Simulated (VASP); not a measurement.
# MoS2 (w_v.pb) in VASP: single point with PBEsol+D4

Aim: the single point of MoS2 (w_v.pb) with PBEsol+D4.

Everything below comes from runs of VASP 6.6.1. Logs are shortened: lines on timing, memory, paths and dates and some standing lists are left out, and cuts for length are marked.

## Step 1: The cell of the first run

The cell holds a slab with vacuum, 9 atoms: a = 5.413 Å, b = 5.413 Å, c = 32.257 Å, α = 90.00°, β = 90.00°, γ = 120.00°.

## Step 2: Single point, PBEsol+D4

INCAR

```
SYSTEM = MoS2
ALGO = Normal
DIPOL = 0.5 0.5 0.584
EDIFF = 1E-6
ENCUT = 400
GGA = PS
GGA_COMPAT = .False.
IDIPOL = 3
ISIF = 2
ISMEAR = 0
IVDW = 13
LASPH = .True.
LCHARG = .True.
LDIPOL = .True.
LELF = .True.
LREAL = .False.
LVACPOTAV = .True.
LVHAR = .True.
LWAVE = .False.
NBANDS = 49
NELM = 120
NELMDL = -8
PREC = Accurate
SIGMA = 0.04
```

KPOINTS

```
k-points
0
Gamma
  9 9 1
  0 0 0
```

POSCAR

```
MoS2
1.0
    0.0000000284      5.4129525108      0.0000000000
   -4.6877543980     -2.7064762308      0.0000000000
    0.0000000000      0.0000000000     32.2566439969
S Mo
6 3
Direct
    0.5000000000      0.0000000000      0.5335193633
    0.1666666667      0.3333333333      0.5321000496
    0.8333333333      0.6666666667      0.5372782433
    0.5000000000      0.0000000000      0.6325950623
    0.1666666667      0.3333333333      0.6323433312
    0.8333333333      0.6666666667      0.6327684083
    0.8325066454      0.3331549069      0.5843431214
    0.5006482615      0.6674933546      0.5843431214
    0.1668450931     -0.0006482615      0.5843431214
```

Potentials or basis: VASP PAW PBE potentials, release 64 (S, Mo_sv).

Launch:

```sh
$ cat potpaw_PBE.64/S/POTCAR potpaw_PBE.64/Mo_sv/POTCAR > POTCAR
$ mpirun -np 1 vasp_std > vasp.out
```

OUTCAR:

```text
SYSTEM = MoS2
   EDIFF = 1E-6
   ENCUT = 400
   GGA = PS
   ISIF = 2
   ISMEAR = 0
   IVDW = 13
   LASPH = .True.
   LREAL = .False.
   NELM = 120
   NELMDL = -8
   PREC = Accurate

 ion  position               nearest neighbor table
   1  0.500  0.000  0.534-   8 2.44   7 2.44   9 2.44
   2  0.167  0.333  0.532-   9 2.47   8 2.47   7 2.47
   3  0.833  0.667  0.537-   8 2.36   9 2.36   7 2.36
   4  0.500  0.000  0.633-   8 2.38   7 2.38   9 2.38
   5  0.167  0.333  0.632-   9 2.38   8 2.38   7 2.38
   6  0.833  0.667  0.633-   8 2.39   9 2.39   7 2.39
   7  0.833  0.333  0.584-   3 2.36   5 2.38   4 2.38   6 2.39   1 2.44   2 2.47   8 3.12   9 3.12
                             9 3.12   8 3.12   9 3.13   8 3.13
   8  0.501  0.667  0.584-   3 2.36   5 2.38   4 2.38   6 2.39   1 2.44   2 2.47   7 3.12   9 3.12
                             7 3.12   9 3.12   9 3.13   7 3.13
   9  0.167  0.999  0.584-   3 2.36   5 2.38   4 2.38   6 2.39   1 2.44   2 2.47   8 3.12   7 3.12
                             7 3.12   8 3.12   8 3.13   7 3.13

  LATTYP: Found a hexagonal cell.
 ALAT       =     5.4129525108
 C/A-ratio  =     5.9591588754

  Lattice vectors:

 A1 = (   0.0000000284,   5.4129525108,   0.0000000000)
 A2 = (  -4.6877543980,  -2.7064762308,   0.0000000000)
 A3 = (   0.0000000000,   0.0000000000,  32.2566439969)

Analysis of symmetry for initial positions (statically):
=====================================================================
 Subroutine PRICEL returns:
 Original cell was already a primitive cell.

 Routine SETGRP: Setting up the symmetry group for a
 hexagonal supercell.

 Subroutine GETGRP returns: Found  3 space group operations
 (whereof  1 operations were pure point group operations)
 out of a pool of 24 trial point group operations.

The static configuration has the point symmetry C_1 .
 The point group associated with its full space group is C_3 .

Analysis of symmetry for dynamics (positions and initial velocities):
=====================================================================
 Subroutine PRICEL returns:
 Original cell was already a primitive cell.

 Routine SETGRP: Setting up the symmetry group for a
 hexagonal supercell.

 Subroutine GETGRP returns: Found  3 space group operations
 (whereof  1 operations were pure point group operations)
 out of a pool of 24 trial point group operations.

The dynamic configuration has the point symmetry C_1 .
 The point group associated with its full space group is C_3 .

 Subroutine INISYM returns: Found  3 space group operations
 (whereof  1 operations are pure point group operations),
 and found     1 'primitive' translations

----------------------------------------------------------------------------------------

                                     Primitive cell

  volume of cell :     818.4992

  direct lattice vectors                    reciprocal lattice vectors
     0.000000028  5.412952511  0.000000000    -0.106660877  0.184742061  0.000000000
    -4.687754398 -2.706476231  0.000000000    -0.213321757  0.000000001  0.000000000
     0.000000000  0.000000000 32.256643997     0.000000000  0.000000000  0.031001365

  length of vectors
     5.412952511  5.412952511 32.256643997     0.213321757  0.213321757  0.031001365

  position of ions in fractional coordinates (direct lattice)
     0.500000000  1.000000000  0.533519363
     0.166666667  0.333333333  0.532100050
     0.833333333  0.666666667  0.537278243
     0.500000000  1.000000000  0.632595062
     0.166666667  0.333333333  0.632343331
     0.833333333  0.666666667  0.632768408
     0.832506645  0.333154907  0.584343121
     0.500648261  0.667493355  0.584343121
     0.166845093  0.999351739  0.584343121

  ion indices of the primitive-cell ions
   primitive index   ion index
                 1           1
                 2           2
                 3           3
                 4           4
                 5           5
                 6           6
                 7           7
                 8           8
                 9           9

----------------------------------------------------------------------------------------

 KPOINTS: k-points

Automatic generation of k-mesh.
 Grid dimensions read from file:
 generate k-points for:    9    9    1

 Generating k-lattice:

  Cartesian coordinates                     Fractional coordinates (reciprocal lattice)
    -0.011851209  0.020526896  0.000000000     0.111111111  0.000000000  0.000000000
    -0.023702417  0.000000000  0.000000000     0.000000000  0.111111111  0.000000000
     0.000000000  0.000000000  0.031001365     0.000000000  0.000000000  1.000000000

  Length of vectors
     0.023702417  0.023702417  0.031001365

  Shift w.r.t. Gamma in fractional coordinates (k-lattice)
     0.000000000  0.000000000  0.000000000

 Subroutine IBZKPT returns following result:
 ===========================================

 Found     15 irreducible k-points:

 Following reciprocal coordinates:
            Coordinates               Weight
  0.000000  0.000000  0.000000      1.000000
  0.111111 -0.000000  0.000000      6.000000
  0.222222  0.000000  0.000000      6.000000
  0.333333  0.000000  0.000000      6.000000
  0.444444  0.000000  0.000000      6.000000
  0.111111  0.111111  0.000000      6.000000
  0.222222  0.111111  0.000000      6.000000
 -0.222222  0.333333  0.000000      6.000000
  0.333333  0.111111  0.000000      6.000000
 -0.333333  0.444444  0.000000      6.000000
  0.444444  0.111111  0.000000      6.000000
  0.222222  0.222222  0.000000      6.000000
  0.333333  0.222222  0.000000      6.000000
 -0.333333 -0.444444  0.000000      6.000000
  0.333333  0.333333  0.000000      2.000000
   k-points           NKPTS =     15   k-points in BZ     NKDIM =     15   number of bands    NBANDS=     49
   number of dos      NEDOS =    301   number of ions     NIONS =      9
   total plane-waves  NPLWV = 272160
   dimension x,y,z NGX =    36 NGY =   36 NGZ =  210
   dimension x,y,z NGXF=    72 NGYF=   72 NGZF=  420
   ions per type =               6   3
   NGX,Y,Z   is equivalent  to a cutoff of  11.06, 11.06, 10.82 a.u.
   NGXF,Y,Z  is equivalent  to a cutoff of  22.11, 22.11, 21.65 a.u.
 SYSTEM =  MoS2
   PREC   = accura    normal or accurate (medium, high low for compatibility)
   ISTART =      0    job   : 0-new  1-cont  2-samecut
   ICHARG =      2    charge: 1-file 2-atom 10-const
   ISPIN  =      1    spin polarized calculation?
   LNONCOLLINEAR =      F non collinear calculations
   LSORBIT =      F    spin-orbit coupling
   LASPH  =      T    aspherical Exc in radial PAW
   ENCUT  =  400.0 eV  29.40 Ry    5.42 a.u.   8.83  8.83 52.60*2*pi/ulx,y,z
   NELM   =    120;   NELMIN=  2; NELMDL= -8     # of ELM steps
   EDIFF  = 0.1E-05   stopping-criterion for ELM
   LREAL  =      F    real-space projection
   EDIFFG = 0.1E-04   stopping-criterion for IOM
   NSW    =      0    number of steps for IOM
   IBRION =     -1    ionic relax: 0-MD 1-quasi-New 2-CG
   NFREE  =      0    steps in history (QN), initial steepest desc. (CG)
   ISIF   =      2    stress and relaxation
   ISYM   =      2    0-nonsym 1-usesym 2-fastsym
   POTIM  = 0.5000    time-step for ionic-motion
   TEBEG  =    0.0;   TEEND  =   0.0 temperature during run
   PSTRESS=    0.0 pullay stress
   NELECT =      78.0000    total number of electrons
   NUPDOWN=      -1.0000    fix difference up-down
   EMIN   =  10.00;   EMAX   =-10.00  energy-range for DOS
   EFERMI =   0.00;   METHOD = LEGACY
   ISMEAR =     0;   SIGMA  =   0.04  broadening in eV -4-tet -1-fermi 0-gaus
   EFERMI_NEDOS =   21; number of points for ismear=-14 and -15
   IALGO  =     38    algorithm
   IMIX   =      4    mixing-type and parameters
     AMIX     =   0.40;   BMIX     =  1.00
     AMIX_MAG =   1.60;   BMIX_MAG =  1.00
  volume/ion in A,a.u.               =      90.94       613.72
  Fermi-wavevector in a.u.,A,eV,Ry     =   0.747768  1.413077  7.607795  0.559157
  Thomas-Fermi vector in A             =   1.843900
   LORBIT       =      0    0 simple, 1 ext, 2 COOP (PROOUT), +10 PAW based schemes
   GGA     = PS    functional components
   LHFCALC =     F    Hartree Fock is set to
   AEXX    =    0.0000 exact exchange contribution
   IVDW    =    13    specifies the selected vdW correction
   LEPSILON=     F    determine dielectric tensor
   LRPA    =     F    only Hartree local field effects (RPA)
 non-spin polarized calculation
 Gauss-broadening in eV      SIGMA  =   0.04
  energy-cutoff  :      400.00
  volume of cell :      818.50
 maximum number of plane-waves:     14919
   NGX = 17   NGY = 17   NGZ =105

 dipolmoment           0.000000      0.000000     -0.000366 electrons x Angstroem

 number of electron      77.9999996 magnetization

 dipolmoment           0.000000      0.000000      0.004443 electrons x Angstroem

 Free energy of the ion-electron system (eV)
  ---------------------------------------------------
  ext. energy  EPLUGINS =         0.00000000
  ---------------------------------------------------
  free energy    TOTEN  =       -70.10048958 eV

  energy without entropy =      -70.10048958  energy(sigma->0) =      -70.10048958

 E-fermi :  -3.1002     XC(G=0):  -2.4490

 val. band max:       -3.4089058741   @ k =   0.0000   0.0000   0.0000
 cond. band min:      -1.5653381298   @ k =   0.4444   0.0000   0.0000
 fundamental gap:      1.8435677443
 Fermi energy:        -3.1002413557

 k-point     1 :       0.0000    0.0000    0.0000
  band No.  band energies     occupation
      1     -64.1160      2.00000
      2     -64.0619      2.00000
      3     -64.0619      2.00000
      4     -38.4137      2.00000
      5     -38.3589      2.00000
      6     -38.3379      2.00000
[... 41 lines left out ...]
     48       0.1278      0.00000
     49       0.3476      0.00000
[... 726 lines left out ...]
     48       0.1460      0.00000
     49       0.7402      0.00000

------------------------ aborting loop because EDIFF is reached ----------------------------------------

 vacuum level on the upper side and lower side of the slab       (xc-potential included)        -0.112        -0.135

  DFT-D4 for vdW energy calculation

  Edisp (eV):   -1.53457

  FORCE on cell =-STRESS in cart. coord.  units (eV):
  Direction    XX          YY          ZZ          XY          YZ          ZX
  --------------------------------------------------------------------------------------
  -------------------------------------------------------------------------------------
  Total      -1.42363    -1.42363    -4.28288    -0.00000     0.00000    -0.00000
  in kB      -2.78670    -2.78670    -8.38355    -0.00000     0.00000    -0.00000
  external pressure =       -4.65 kB  Pullay stress =        0.00 kB

 VOLUME and BASIS-vectors are now :
 -----------------------------------------------------------------------------
  energy-cutoff  :      400.00
  volume of cell :      818.50
      direct lattice vectors                 reciprocal lattice vectors
     0.000000028  5.412952511  0.000000000    -0.106660877  0.184742061  0.000000000
    -4.687754398 -2.706476231  0.000000000    -0.213321757  0.000000001  0.000000000
     0.000000000  0.000000000 32.256643997     0.000000000  0.000000000  0.031001365

 POSITION                                       TOTAL-FORCE (eV/Angst)
 -----------------------------------------------------------------------------------
      0.00000      2.70648     17.20954         0.000000      0.000000      1.148370
     -1.56258      0.00000     17.16376        -0.000000      0.000000      1.691170
     -3.12517      2.70648     17.33079        -0.000000      0.000000     -0.453701
      0.00000      2.70648     20.40539         0.000000      0.000000      0.004319
     -1.56258      0.00000     20.39727         0.000000      0.000000     -0.006949
     -3.12517      2.70648     20.41099         0.000000      0.000000      0.060009
     -1.56175      3.60464     18.84895         0.315327      0.353906     -0.814406
     -3.12904      0.90343     18.84895         0.148828     -0.450034     -0.814406
     -4.68472     -1.80160     18.84895        -0.464155      0.096128     -0.814406
 -----------------------------------------------------------------------------------
    total drift:                               -0.000001      0.000001      0.001042

  FREE ENERGIE OF THE ION-ELECTRON SYSTEM (eV)
  ---------------------------------------------------
  free  energy   TOTEN  =       -71.6350546633 eV

  energy  without entropy=      -71.6350546633  energy(sigma->0) =      -71.63505466

 vacuum level on the upper side and lower side of the slab         2.499         2.467
```

It took 13 min on 1 thread of Intel Xeon Platinum 8259CL at 2.50GHz (Skylake/Cascade Lake), shared host; peak memory 0.74 GiB.

Results:

```yaml
Free_energy: -71.6351 eV
Largest_force: 1.691 eV/Å
Band_gap_on_the_k_mesh: 1.84 eV
Dispersion_energy_per_atom: -0.171 eV
Ionisation_potential_of_the_upper_face: 5.91 eV
```

Forces in eV/Å, atoms in the order of the input:
```
S    0.000  0.000  1.148
S    0.000  0.000  1.691
S    0.000  0.000 -0.454
S    0.000  0.000  0.004
S    0.000  0.000 -0.007
S    0.000  0.000  0.060
Mo   0.315  0.354 -0.814
Mo   0.149 -0.450 -0.814
Mo  -0.464  0.096 -0.814
```

Levels at points of the mesh, in eV from the valence-band top:
| k point | band 36 | band 37 | band 38 | band 39 | band 40 | band 41 | band 42 | band 43 |
| --- | --- | --- | --- | --- | --- | --- | --- | --- |
| (0.00, 0.00, 0.00) | -1.33 | -0.21 | 0.00 | 0.00 | 1.90 | 1.90 | 2.76 | 2.76 |

Caveat: the PAW data sets were made with another functional, which shifts forces and pressure a little.
